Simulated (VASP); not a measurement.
# ZrO2 (P4_2/nmc) in VASP: elastic constants with LDA

Aim: the elastic constants of ZrO2 with LDA.

Program: VASP 6.6.1. These are calculated values, not measurements. Logs are shortened: lines on timing, memory, paths and dates and some standing lists are left out, and cuts for length are marked.

### 1 The cell of the first run

Symmetry: P4_2/nmc, No. 137, tetragonal system. Conventional cell: a = 3.557 Å, b = 3.557 Å, c = 5.111 Å, α = 90.00°, β = 90.00°, γ = 90.00°. Within 2.7 Å of Zr (site symmetry -4m2) lie 8 O at 2.07 to 2.32 Å. O (site symmetry 2mm) has 4 Zr at 2.07 to 2.32 Å and 6 O at 2.55 to 2.56 Å within 2.7 Å.

### 2 Elastic constants, LDA

Input file INCAR:

```
SYSTEM = ZrO2
PREC = Accurate ; ENCUT = 600
EDIFF = 1E-8 ; ISMEAR = 0
SIGMA = 0.01 ; LREAL = .False.
LASPH = .True. ; NELM = 120
ALGO = Normal ; ISIF = 3
LWAVE = .False. ; LCHARG = .True.
GGA = CA ; IBRION = 6
NFREE = 2 ; POTIM = 0.015
NSW = 1 ; GGA_COMPAT = .False.
```

Input file KPOINTS:

```
Automatic mesh
0
Gamma
  6 6 4
  0 0 0
```

Input file POSCAR:

```
ZrO2
1.0
    3.5574935902      0.0000000000      0.0000000000
    0.0000000000      3.5574935902      0.0000000000
    0.0000000000      0.0000000000      5.1110778896
Zr O
2 4
Direct
    0.0000000000      0.0000000000      0.0000000000
    0.5000000000      0.5000000000      0.5000000000
    0.0000000000      0.5000000000      0.2070831279
    0.0000000000      0.5000000000      0.7070831279
    0.5000000000      0.0000000000      0.2929168721
    0.5000000000      0.0000000000      0.7929168721
```

Potentials or basis: VASP PAW LDA potentials, release 64 (Zr_sv, O).

Launch:

```sh
cat potpaw_LDA.64/Zr_sv/POTCAR potpaw_LDA.64/O/POTCAR > POTCAR
mpirun -np 1 vasp_std > vasp.out
```

OUTCAR:

```text
SYSTEM = ZrO2
   PREC = Accurate
   ENCUT = 600
   EDIFF = 1E-8
   ISMEAR = 0
   LREAL = .False.
   LASPH = .True.
   NELM = 120
   ISIF = 3
   GGA = CA
   IBRION = 6
   NFREE = 2
   POTIM = 0.015
   NSW = 1

 ion  position               nearest neighbor table
   1  0.000  0.000  0.000-   3 2.07   6 2.07   3 2.07   6 2.07   5 2.32   4 2.32   5 2.32   4 2.32
                             2 3.59   2 3.59   2 3.59   2 3.59   2 3.59   2 3.59   2 3.59   2 3.59
   2  0.500  0.500  0.500-   4 2.07   5 2.07   5 2.07   4 2.07   3 2.32   6 2.32   3 2.32   6 2.32
                             1 3.59   1 3.59   1 3.59   1 3.59   1 3.59   1 3.59   1 3.59   1 3.59
   3  0.000  0.500  0.207-   1 2.07   1 2.07   2 2.32   2 2.32
   4  0.000  0.500  0.707-   2 2.07   2 2.07   1 2.32   1 2.32
   5  0.500  0.000  0.293-   2 2.07   2 2.07   1 2.32   1 2.32
   6  0.500  0.000  0.793-   1 2.07   1 2.07   2 2.32   2 2.32

  LATTYP: Found a simple tetragonal cell.
 ALAT       =     3.5574935902
 C/A-ratio  =     1.4367075470

  Lattice vectors:

 A1 = (   3.5574935902,   0.0000000000,   0.0000000000)
 A2 = (   0.0000000000,   3.5574935902,   0.0000000000)
 A3 = (   0.0000000000,   0.0000000000,   5.1110778896)

Analysis of symmetry for initial positions (statically):
=====================================================================
 Subroutine PRICEL returns:
 Original cell was already a primitive cell.

 Routine SETGRP: Setting up the symmetry group for a
 simple tetragonal supercell.

 Subroutine GETGRP returns: Found 16 space group operations
 (whereof  8 operations were pure point group operations)
 out of a pool of 16 trial point group operations.

The static configuration has the point symmetry D_2d.
 The point group associated with its full space group is D_4h.

[... 1136 lines left out ...]

  FORCE on cell =-STRESS in cart. coord.  units (eV):
  Direction    XX          YY          ZZ          XY          YZ          ZX
  --------------------------------------------------------------------------------------
  -------------------------------------------------------------------------------------
  Total        0.2022768      0.4537075      0.3223095      0.0000000      0.0000000      0.0000000
  in kB        5.0102089     11.2379162      7.9833090      0.0000000      0.0000000      0.0000000
  external PRESSURE =       8.0771447 kB  Pullay stress =       0.0000000 kB
[... 21 lines left out ...]
  FREE ENERGIE OF THE ION-ELECTRON SYSTEM (eV)
  ---------------------------------------------------
  free  energy   TOTEN  =       -62.8272570978 eV

  energy  without entropy=      -62.8272570978  energy(sigma->0) =      -62.82725710

 INTERNAL STRAIN TENSORS FROM STRAINED CELLS
 ============================================

 INTERNAL STRAIN TENSOR FOR ION    1 for displacements in x,y,z  (eV/Angst):
          X           Y           Z          XY          YZ          ZX
  --------------------------------------------------------------------------------
  x     0.00000     0.00000    -0.00000     0.00000     0.00000   -10.42522
  y     0.00000     0.00000     0.00000     0.00000    10.41883     0.00000
  z   -16.16105    16.16023    -0.00000    -0.00093     0.00061    -0.00059

 INTERNAL STRAIN TENSORS FROM DISPLACED ATOMS
 ============================================

 INTERNAL STRAIN TENSOR FOR ION    1 for displacements in x,y,z  (eV/Angst):
          X           Y           Z          XY          YZ          ZX
  --------------------------------------------------------------------------------
  x     0.00000     0.00000     0.00000     0.00000     0.00000   -10.41837
  y     0.00000     0.00000     0.00000     0.00000    10.41837     0.00000
  z   -16.12310    16.12310     0.00000     0.00000     0.00000     0.00000

 INTERNAL STRAIN TENSOR FOR ION    6 for displacements in x,y,z  (eV/Angst):
          X           Y           Z          XY          YZ          ZX
  --------------------------------------------------------------------------------
  x     0.00000     0.00000     0.00000     0.00000     0.00000     9.86901
  y     0.00000     0.00000     0.00000     0.00000    -4.51919     0.00000
  z    11.62390    -5.00819     7.38178     0.00000     0.00000     0.00000

 Eigenvectors and eigenvalues of the dynamical matrix
 ----------------------------------------------------

   1 f  =   19.880195 THz   124.910949 2PiTHz  663.131923 cm-1    82.217843 meV
             X         Y         Z           dx          dy          dz
      0.000000  0.000000  0.000000    -0.000000   -0.000000   -0.000000
      1.778747  1.778747  2.555539     0.000000    0.000000    0.000000
      0.000000  1.778747  1.058418     0.000000    0.000000   -0.500000
      0.000000  1.778747  3.613957    -0.000000   -0.000000    0.500000
      1.778747  0.000000  1.497121    -0.000000   -0.000000   -0.500000
      1.778747  0.000000  4.052660     0.000000    0.000000    0.500000
[... 145 lines left out ...]
  18 f/i=    0.001813 THz     0.011388 2PiTHz    0.060460 cm-1     0.007496 meV
             X         Y         Z           dx          dy          dz
      0.000000  0.000000  0.000000    -0.000000    0.000000    0.608468
      1.778747  1.778747  2.555539    -0.000000    0.000000    0.608468
      0.000000  1.778747  1.058418    -0.000000    0.000000    0.254722
      0.000000  1.778747  3.613957    -0.000000    0.000000    0.254722
      1.778747  0.000000  1.497121    -0.000000    0.000000    0.254722
      1.778747  0.000000  4.052660    -0.000000    0.000000    0.254722

--------------------------------------------------------------------------------------------------------

 ELASTIC MODULI CONTR FROM IONIC RELAXATION (kBar)
 Direction    XX          YY          ZZ          XY          YZ          ZX
 --------------------------------------------------------------------------------
 XX        -742.2785    241.7934   -558.4385      0.0000      0.0000     -0.0000
 YY         241.7934   -742.2785   -558.4385      0.0000     -0.0000      0.0000
 ZZ        -558.4385   -558.4385  -1246.2050      0.0000      0.0000     -0.0000
 XY           0.0000      0.0000      0.0000      0.0000      0.0000      0.0000
 YZ           0.0000     -0.0000      0.0000      0.0000   -574.2708     -0.0000
 ZX          -0.0000      0.0000     -0.0000      0.0000     -0.0000   -574.2710
 --------------------------------------------------------------------------------

 TOTAL ELASTIC MODULI (kBar)
 Direction    XX          YY          ZZ          XY          YZ          ZX
 --------------------------------------------------------------------------------
 XX        4014.8477   2360.3886    770.3441      0.0000      0.0000     -0.0000
 YY        2360.3886   4014.8477    770.3441      0.0000     -0.0000      0.0000
 ZZ         770.3441    770.3441   3601.1043      0.0000      0.0000     -0.0000
 XY           0.0000      0.0000      0.0000   1825.0100      0.0000      0.0000
 YZ           0.0000     -0.0000      0.0000      0.0000    484.2961     -0.0000
 ZX          -0.0000      0.0000     -0.0000      0.0000     -0.0000    484.2960
 --------------------------------------------------------------------------------
```

stdout:

```text
POSCAR found type information on POSCAR ZrO
 POSCAR found :  2 types and       6 ions
 scaLAPACK will be used
 LDA part: xc-table for (Slater(with rela. corr.)+CA(PZ))
 , standard interpolation
 POSCAR, INCAR and KPOINTS ok, starting setup
 FFT: planning ... GRIDC
 FFT: planning ... GRID_SOFT
 FFT: planning ... GRID
 WAVECAR not read
 entering main loop
 Found     5 degrees of freedom:
 Adding 6 more for cell shape distortion
 Finite differences POTIM= 0.01500 DOF=  11
 bond charge predicted
 Finite differences progress:
 bond charge predicted
 Finite differences progress:
 bond charge predicted
 Finite differences progress:
 bond charge predicted
 Finite differences progress:
 bond charge predicted
 Finite differences progress:
 bond charge predicted
 Finite differences progress:
 bond charge predicted
 Finite differences progress:
 bond charge predicted
 Finite differences progress:
 bond charge predicted
 Finite differences progress:
 bond charge predicted
 Finite differences progress:
 bond charge predicted
 Finite differences progress:
 bond charge predicted
 Finite differences progress:
 bond charge predicted
 Finite differences progress:
 bond charge predicted
 Finite differences progress:
 bond charge predicted
 Finite differences progress:
 bond charge predicted
 Finite differences progress:
 bond charge predicted
 Finite differences progress:
 bond charge predicted
 Finite differences progress:
 bond charge predicted
 Finite differences progress:
 bond charge predicted
 Finite differences progress:
 bond charge predicted
 Finite differences progress:
 bond charge predicted
 Finite differences progress:
```

Run time: 41 min. Hardware: 1 thread of Oxide Virtual Turin-like, shared host; peak memory 0.34 GiB.

Results:

```
Voigt bulk modulus                                      : 216 GPa
Highest phonon frequency at Γ, LO-TO splitting left out : 663 cm⁻¹
```

Phonon frequencies in cm⁻¹ (negative: imaginary):
| q point | frequencies |
| --- | --- |
| (0.000, 0.000, 0.000) | 0 0 0 146 146 148 148 271 324 339 449 449 463 463 601 653 653 663 |

Elastic tensor in Voigt notation (GPa, in the Cartesian axes of the cell as first typed):
```
401 236  77   0   0   0
236 401  77   0   0   0
 77  77 360   0   0   0
  0   0   0  48   0   0
  0   0   0   0  48   0
  0   0   0   0   0 183
```

Clamped-ion elastic tensor (GPa):
```
476 212 133   0   0   0
212 476 133   0   0   0
133 133 485   0   0   0
  0   0   0 106   0   0
  0   0   0   0 106   0
  0   0   0   0   0 183
```
